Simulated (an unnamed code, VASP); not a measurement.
Two plane-wave programs on MoP

```xyz
8
Lattice="3.2230 0.0000 0.0000 -1.6115 2.7912 0.0000 0.0000 0.0000 26.1685" Properties=species:S:1:pos:R:3 pbc="T T T"
P     0.0000    1.8608    7.5000
P     0.0000    1.8608   10.6910
P     0.0000    1.8608   13.8820
P     0.0000    1.8608   17.0730
Mo    0.0000    0.0000    9.0955
Mo    0.0000    0.0000   12.2865
Mo    0.0000    0.0000   15.4775
Mo    0.0000    0.0000   18.6685
```

Alike in both runs: task single point; functional PBE; k mesh 10 × 10 × 1; occupations fermi-dirac, width 0.05 eV; no spin polarisation.

|  | VASP | unnamed code |
| --- | --- | --- |
| version | VASP 6.6.1 | unnamed code |
| potentials or method | VASP PAW PBE potentials, release 64 (P, Mo_sv) | unnamed-code PAW |
| plane-wave cutoff (eV) | 400 | 420 |
| valence electrons in the cell | 76 | 76 |

The unnamed code gave:

```
gap on the k mesh at the Fermi level (eV) : none
rms of the force components (eV/Å)        : 0.590
```

Question: Which values does VASP return?

Answer: gap on the k mesh at the Fermi level (eV): none; rms of the force components (eV/Å): 0.589.

A gap of «none» marks a metal or a gap that the smearing closes.

Time and hardware:

- unnamed code: 8.8 s of wall time on 4 threads of an Arm Neoverse N1, started by `dft run input.yaml --threads 4 --pin off --max-ram 11264MiB --backend cpu --events-out ev --progress --plain --runs-dir out`.

Each time is that of a single run on a host shared with other jobs, which can slow it. A time includes anything else that the run computed. The unnamed code was a development build.
